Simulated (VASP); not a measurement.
# BaZrO3 (Pm-3m) in VASP: single point with HSE06

Aim: the single point of BaZrO3 with HSE06.

All numbers are computed with VASP 6.6.1; they aren't measurements. Logs are shortened: lines on timing, memory, paths and dates and some standing lists are left out, and cuts for length are marked.

## (1) The cell of the first run

Symmetry: Pm-3m, No. 221, cubic system. Conventional cell: a = 4.180 Å, b = 4.180 Å, c = 4.180 Å, α = 90.00°, β = 90.00°, γ = 90.00°. Within 3.9 Å of Ba (site symmetry m-3m) lie 12 O at 2.96 Å and 8 Zr at 3.62 Å. Zr (site symmetry m-3m) has 6 O at 2.09 Å within 2.8 Å. O (site symmetry 4/mmm) has 2 Zr at 2.09 Å within 2.8 Å.

## (2) Single point, HSE06

Contents of POSCAR:

```
BaZrO3
1.0
    8.3599960000      0.0000000000      0.0000000000
    0.0000000000      8.3599960000      0.0000000000
    0.0000000000      0.0000000000      8.3599960000
Ba Zr O
8 8 24
Direct
    0.0000010000      0.0000010000      0.0000000000
    0.0000000000      0.9999990000      0.5000000000
    0.9999990000      0.4999990000      0.0000010000
    0.9999990000      0.5000000000      0.4999990000
    0.4999990000      0.0000000000      0.9999980000
    0.4999990000      0.9999990000      0.5000020000
    0.5000010000      0.5000000000      0.9999990000
    0.5000010000      0.5000010000      0.5000010000
    0.2500000000      0.2500000000      0.2500000000
    0.2500000000      0.2500000000      0.7500000000
    0.2500000000      0.7500000000      0.2500000000
    0.2500000000      0.7500000000      0.7500000000
    0.7500000000      0.2500000000      0.2500000000
    0.7500000000      0.2500000000      0.7500000000
    0.7500000000      0.7500000000      0.2500000000
    0.7500000000      0.7500000000      0.7500000000
    0.2500000000      0.2500000000      0.0000000000
    0.2500000000      0.2500000000      0.5000000000
    0.2500000000      0.7500000000      0.0000000000
    0.2500000000      0.7500000000      0.5000000000
    0.7500000000      0.2500000000      0.0000000000
    0.7500000000      0.2500000000      0.5000000000
    0.7500000000      0.7500000000      0.0000000000
    0.7500000000      0.7500000000      0.5000000000
    0.0000000000      0.2500000000      0.2500000000
    0.0000000000      0.2500000000      0.7500000000
    0.0000000000      0.7500000000      0.2500000000
    0.0000000000      0.7500000000      0.7500000000
    0.5000000000      0.2500000000      0.2500000000
    0.5000000000      0.2500000000      0.7500000000
    0.5000000000      0.7500000000      0.2500000000
    0.5000000000      0.7500000000      0.7500000000
    0.2500000000      0.0000000000      0.2500000000
    0.2500000000      0.0000000000      0.7500000000
    0.2500000000      0.5000000000      0.2500000000
    0.2500000000      0.5000000000      0.7500000000
    0.7500000000      0.0000000000      0.2500000000
    0.7500000000      0.0000000000      0.7500000000
    0.7500000000      0.5000000000      0.2500000000
    0.7500000000      0.5000000000      0.7500000000
```

Contents of INCAR.step1:

```
ALGO = Normal
EDIFF = 1E-5
ENCUT = 520
GGA = PE
GGA_COMPAT = False
ISIF = 2
ISMEAR = -1
LASPH = True
LCHARG = False
LREAL = Auto
LWAVE = True
NBANDS = 186
NELM = 120
PREC = Accurate
SIGMA = 0.05
```

Contents of INCAR.step2:

```
ALGO = Normal
EDIFF = 1E-6
ENCUT = 520
GGA = PE
GGA_COMPAT = False
HFSCREEN = 0.2079
ISIF = 2
ISMEAR = -1
ISTART = 1
LASPH = True
LCHARG = False
LHFCALC = True
LREAL = Auto
LWAVE = False
NBANDS = 186
NELM = 120
PREC = Accurate
PRECFOCK = Fast
SIGMA = 0.05
```

Contents of KPOINTS:

```
k-points
0
Gamma
  1 1 1
```

Potentials or basis: VASP PAW PBE potentials, release 64 (Ba_sv, Zr_sv, O).

Command:

```console
cat potpaw_PBE.64/Ba_sv/POTCAR potpaw_PBE.64/Zr_sv/POTCAR potpaw_PBE.64/O/POTCAR > POTCAR
cp INCAR.step1 INCAR
mpirun -np 1 vasp_gam > vasp.out
cp INCAR.step2 INCAR
mpirun -np 1 vasp_gam > vasp.out
```

OUTCAR:

```text
EDIFF = 1E-6
   ENCUT = 520
   GGA = PE
   HFSCREEN = 0.2079
   ISIF = 2
   ISMEAR = -1
   ISTART = 1
   LASPH = True
   LHFCALC = True
   LREAL = Auto
   NELM = 120
   PREC = Accurate
   PRECFOCK = Fast

 ion  position               nearest neighbor table
   1  0.000  0.000  0.000-  17 2.96  25 2.96  26 2.96  33 2.96  34 2.96  19 2.96  21 2.96  27 2.96
                            28 2.96  37 2.96  38 2.96  23 2.96   9 3.62  10 3.62  11 3.62  12 3.62
   2  0.000  1.000  0.500-  20 2.96  24 2.96  27 2.96  28 2.96  33 2.96  34 2.96  37 2.96  38 2.96
                            25 2.96  26 2.96  22 2.96  18 2.96  11 3.62  12 3.62  15 3.62  16 3.62
   3  1.000  0.500  0.000-  21 2.96  25 2.96  39 2.96  17 2.96  23 2.96  27 2.96  35 2.96  26 2.96
                            40 2.96  36 2.96  28 2.96  19 2.96  13 3.62   9 3.62  14 3.62  15 3.62
   4  1.000  0.500  0.500-  39 2.96  24 2.96  22 2.96  27 2.96  25 2.96  35 2.96  40 2.96  28 2.96
                            18 2.96  26 2.96  20 2.96  36 2.96  13 3.62  15 3.62   9 3.62  14 3.62
   5  0.500  0.000  1.000-  34 2.96  32 2.96  30 2.96  38 2.96  17 2.96  19 2.96  21 2.96  23 2.96
                            33 2.96  29 2.96  31 2.96  37 2.96  10 3.62  12 3.62  14 3.62  16 3.62
   6  0.500  1.000  0.500-  32 2.96  34 2.96  20 2.96  30 2.96  38 2.96  18 2.96  24 2.96  31 2.96
                            33 2.96  22 2.96  37 2.96  29 2.96  12 3.62  10 3.62  16 3.62  14 3.62
   7  0.500  0.500  1.000-  40 2.96  23 2.96  21 2.96  32 2.96  30 2.96  39 2.96  36 2.96  19 2.96
                            29 2.96  17 2.96  31 2.96  35 2.96  14 3.62  16 3.62  13 3.62  10 3.62
   8  0.500  0.500  0.500-  24 2.96  32 2.96  40 2.96  22 2.96  20 2.96  30 2.96  36 2.96  39 2.96
                            31 2.96  29 2.96  18 2.96  35 2.96  16 3.62  14 3.62  15 3.62  12 3.62
   9  0.250  0.250  0.250-  17 2.09  18 2.09  25 2.09  29 2.09  33 2.09  35 2.09   1 3.62   3 3.62
[... 45 lines left out ...]
 A1 = (   8.3599960000,   0.0000000000,   0.0000000000)
 A2 = (   0.0000000000,   8.3599960000,   0.0000000000)
 A3 = (   0.0000000000,   0.0000000000,   8.3599960000)

Analysis of symmetry for initial positions (statically):
=====================================================================
 Subroutine PRICEL returns following result:

  LATTYP: Found a simple cubic cell.
 ALAT       =     4.1799812800

  Lattice vectors:

 A1 = (   4.1799812800,   0.0000000000,   0.0000000000)
 A2 = (   0.0000000000,   4.1799812800,   0.0000083600)
 A3 = (   0.0000000000,   0.0000000000,   4.1799980000)

   8 primitive cells build up your supercell.

 Routine SETGRP: Setting up the symmetry group for a
 simple cubic supercell.

 Subroutine GETGRP returns: Found 48 space group operations
 (whereof 48 operations were pure point group operations)
 out of a pool of 48 trial point group operations.

The static configuration has the point symmetry O_h .

Analysis of symmetry for dynamics (positions and initial velocities):
=====================================================================
 Subroutine PRICEL returns following result:

  LATTYP: Found a simple cubic cell.
 ALAT       =     4.1799812800

  Lattice vectors:

 A1 = (   4.1799812800,   0.0000000000,   0.0000000000)
 A2 = (   0.0000000000,   4.1799812800,   0.0000083600)
 A3 = (   0.0000000000,   0.0000000000,   4.1799980000)

   8 primitive cells build up your supercell.

 Routine SETGRP: Setting up the symmetry group for a
 simple cubic supercell.

 Subroutine GETGRP returns: Found 48 space group operations
 (whereof 48 operations were pure point group operations)
 out of a pool of 48 trial point group operations.

The dynamic configuration has the point symmetry O_h .

 Subroutine INISYM returns: Found 48 space group operations
 (whereof 48 operations are pure point group operations),
 and found     8 'primitive' translations

----------------------------------------------------------------------------------------

                                     Primitive cell

  volume of cell :      73.0339

  direct lattice vectors                    reciprocal lattice vectors
     4.179981280  0.000000000  0.000000000     0.239235521  0.000000000  0.000000000
     0.000000000  4.179981280  0.000008360     0.000000000  0.239235521  0.000000000
     0.000000000  0.000000000  4.179998000     0.000000000 -0.000000478  0.239234564

  length of vectors
     4.179981280  4.179981280  4.179998000     0.239235521  0.239235521  0.239234564

  position of ions in fractional coordinates (direct lattice)
     0.000002000  0.000002000  1.000000000
     0.500002000  0.500002000  0.499999000
     0.500002000  0.500002000  0.999999000
     0.000000000  0.500002000  0.499999000
     0.500002000  0.000000000  0.500000000

  ion indices of the primitive-cell ions
   primitive index   ion index
                 1           1
                 2           9
                 3          17
                 4          25
                 5          33

----------------------------------------------------------------------------------------

 KPOINTS: k-points

Automatic generation of k-mesh.
 Grid dimensions read from file:
 generate k-points for:    1    1    1

 Generating k-lattice:

  Cartesian coordinates                     Fractional coordinates (reciprocal lattice)
     0.119617282  0.000000000  0.000000000     1.000000000  0.000000000  0.000000000
     0.000000000  0.119617282  0.000000000     0.000000000  1.000000000  0.000000000
     0.000000000  0.000000000  0.119617282     0.000000000  0.000000000  1.000000000

  Length of vectors
     0.119617282  0.119617282  0.119617282

  Shift w.r.t. Gamma in fractional coordinates (k-lattice)
     0.000000000  0.000000000  0.000000000

 Subroutine IBZKPT returns following result:
 ===========================================

 Found      1 irreducible k-points:

 Following reciprocal coordinates:
            Coordinates               Weight
  0.000000  0.000000  0.000000      1.000000
   k-points           NKPTS =      1   k-points in BZ     NKDIM =      1   number of bands    NBANDS=    186
   number of dos      NEDOS =    301   number of ions     NIONS =     40
   total plane-waves  NPLWV = 262144
   dimension x,y,z NGX =    64 NGY =   64 NGZ =   64
   dimension x,y,z NGXF=   128 NGYF=  128 NGZF=  128
   ions per type =               8   8  24
   NGX,Y,Z   is equivalent  to a cutoff of  12.73, 12.73, 12.73 a.u.
   NGXF,Y,Z  is equivalent  to a cutoff of  25.45, 25.45, 25.45 a.u.
 SYSTEM =  unknown system
   PREC   = accura    normal or accurate (medium, high low for compatibility)
   ISTART =      1    job   : 0-new  1-cont  2-samecut
   ICHARG =      0    charge: 1-file 2-atom 10-const
   ISPIN  =      1    spin polarized calculation?
   LNONCOLLINEAR =      F non collinear calculations
   LSORBIT =      F    spin-orbit coupling
   LASPH  =      T    aspherical Exc in radial PAW
   ENCUT  =  520.0 eV  38.22 Ry    6.18 a.u.  15.54 15.54 15.54*2*pi/ulx,y,z
   NELM   =    120;   NELMIN=  2; NELMDL=  0     # of ELM steps
   EDIFF  = 0.1E-05   stopping-criterion for ELM
   LREAL  =      T    real-space projection
   EDIFFG = 0.1E-04   stopping-criterion for IOM
   NSW    =      0    number of steps for IOM
   IBRION =     -1    ionic relax: 0-MD 1-quasi-New 2-CG
   NFREE  =      0    steps in history (QN), initial steepest desc. (CG)
   ISIF   =      2    stress and relaxation
   ISYM   =      3    0-nonsym 1-usesym 2-fastsym
   POTIM  = 0.5000    time-step for ionic-motion
   TEBEG  =    0.0;   TEEND  =   0.0 temperature during run
   PSTRESS=    0.0 pullay stress
   NELECT =     320.0000    total number of electrons
   NUPDOWN=      -1.0000    fix difference up-down
   EMIN   =  10.00;   EMAX   =-10.00  energy-range for DOS
   EFERMI =   0.00;   METHOD = LEGACY
   ISMEAR =    -1;   SIGMA  =   0.05  broadening in eV -4-tet -1-fermi 0-gaus
   EFERMI_NEDOS =   21; number of points for ismear=-14 and -15
   IALGO  =     38    algorithm
   IMIX   =      1    mixing-type and parameters
     AMIX     =   0.40;   BMIX     =  1.00
     AMIX_MAG =   1.60;   BMIX_MAG =  1.00
  volume/ion in A,a.u.               =      14.61        98.57
  Fermi-wavevector in a.u.,A,eV,Ry     =   1.339426  2.531148 24.409699  1.794062
  Thomas-Fermi vector in A             =   2.467819
   LORBIT       =      0    0 simple, 1 ext, 2 COOP (PROOUT), +10 PAW based schemes
   GGA     = PE    functional components
   LHFCALC =     T    Hartree Fock is set to
   PRECFOCK=fast      Normal, Fast or Accurate (Low or Medium for compatibility)
   ENCUT4O =  -1.0   cutoff for four orbital integrals eV
   NKREDX  =     1    reduce k-point grid by
   NKREDY  =     1    reduce k-point grid by
   NKREDZ  =     1    reduce k-point grid by
   AEXX    =    0.2500 exact exchange contribution
   HFSCREEN=    0.2079 screening length (either q_TF or 0.3 A-1)
   HFSCREENC=   0.2079 screening length for correlation (either q_TF or 0.3 A-1)
   ENCUTFOCK=  -1.0 apply spherical cutoff to Coloumb kernel
   IVDW    =     0    specifies the selected vdW correction
   LEPSILON=     F    determine dielectric tensor
   LRPA    =     F    only Hartree local field effects (RPA)
 non-spin polarized calculation
  energy-cutoff  :      520.00
  volume of cell :      584.28
 maximum number of plane-waves:      7830
 NGX is ok and might be reduce to    64
  NGX = 32; NGY = 32; NGZ = 32

 number of electron     320.0000039 magnetization

 Free energy of the ion-electron system (eV)
  ---------------------------------------------------
  ext. energy  EPLUGINS =         0.00000000
  ---------------------------------------------------
  free energy    TOTEN  =      -394.56798362 eV

  energy without entropy =     -394.56798362  energy(sigma->0) =     -394.56798362

 E-fermi :   4.2857     XC(G=0):  -8.8967

 val. band max:        2.8908920744   @ k =   0.0000   0.0000   0.0000
 cond. band min:       7.4376613059   @ k =   0.0000   0.0000   0.0000
 fundamental gap:      4.5467692315
 Fermi energy:         4.2857413181

 k-point     1 :       0.0000    0.0000    0.0000
  band No.  band energies     occupation
      1     -47.2269      2.00000
      2     -47.2229      2.00000
      3     -47.2229      2.00000
      4     -47.2229      2.00000
      5     -47.2189      2.00000
      6     -47.2189      2.00000
[... 164 lines left out ...]
    171      10.1584      0.00000
    172      10.1584      0.00000
 [bands above 172 left out]

------------------------ aborting loop because EDIFF is reached ----------------------------------------

  FORCE on cell =-STRESS in cart. coord.  units (eV):
  Direction    XX          YY          ZZ          XY          YZ          ZX
  --------------------------------------------------------------------------------------
  -------------------------------------------------------------------------------------
  Total       14.4336669     14.4336669     14.4336669      0.0000000     -0.0000000      0.0000000
  in kB       39.5793859     39.5793859     39.5793859      0.0000000     -0.0000000      0.0000000
  external PRESSURE =      39.5793859 kB  Pullay stress =       0.0000000 kB

 VOLUME and BASIS-vectors are now :
 -----------------------------------------------------------------------------
  energy-cutoff  :      520.00
  volume of cell :      584.28
      direct lattice vectors                 reciprocal lattice vectors
     8.359996000  0.000000000  0.000000000     0.119617282  0.000000000  0.000000000
     0.000000000  8.359996000  0.000000000     0.000000000  0.119617282  0.000000000
     0.000000000  0.000000000  8.359996000     0.000000000  0.000000000  0.119617282

 POSITION                                       TOTAL-FORCE (eV/Angst)
 -----------------------------------------------------------------------------------
      0.00001      0.00001      0.00000        -0.000000      0.000000      0.000000
      0.00000      8.35999      4.18000        -0.000000      0.000000      0.000000
      8.35999      4.17999      0.00001         0.000000      0.000000     -0.000000
      8.35999      4.18000      4.17999         0.000000      0.000000      0.000000
      4.17999      0.00000      8.35998        -0.000000     -0.000000      0.000000
      4.17999      8.35999      4.18001        -0.000000      0.000000      0.000000
[... 32 lines left out ...]
      6.27000      4.18000      2.09000        -0.000000      0.000000      0.000000
      6.27000      4.18000      6.27000        -0.000000      0.000000     -0.000000
 -----------------------------------------------------------------------------------
    total drift:                               -0.000137     -0.000162     -0.000008

  FREE ENERGIE OF THE ION-ELECTRON SYSTEM (eV)
  ---------------------------------------------------
  free  energy   TOTEN  =      -394.5679836249 eV

  energy  without entropy=     -394.5679836249  energy(sigma->0) =     -394.56798362
```

Wall time 24 min (1 thread of AMD EPYC 7R13, shared host); peak memory 0.84 GiB.

Results:

- Free energy: -394.5680 eV
- Pressure: 4.0 GPa
- Band gap on the k mesh: 4.55 eV

Caveat: the k points lie up to 0.75 Å⁻¹ apart; the PAW data sets were made with another functional, which shifts forces and pressure a little; spin-orbit coupling is left out, which moves the levels of the heavy elements; an odd mesh through Γ misses points on the zone boundary, where band edges can lie.
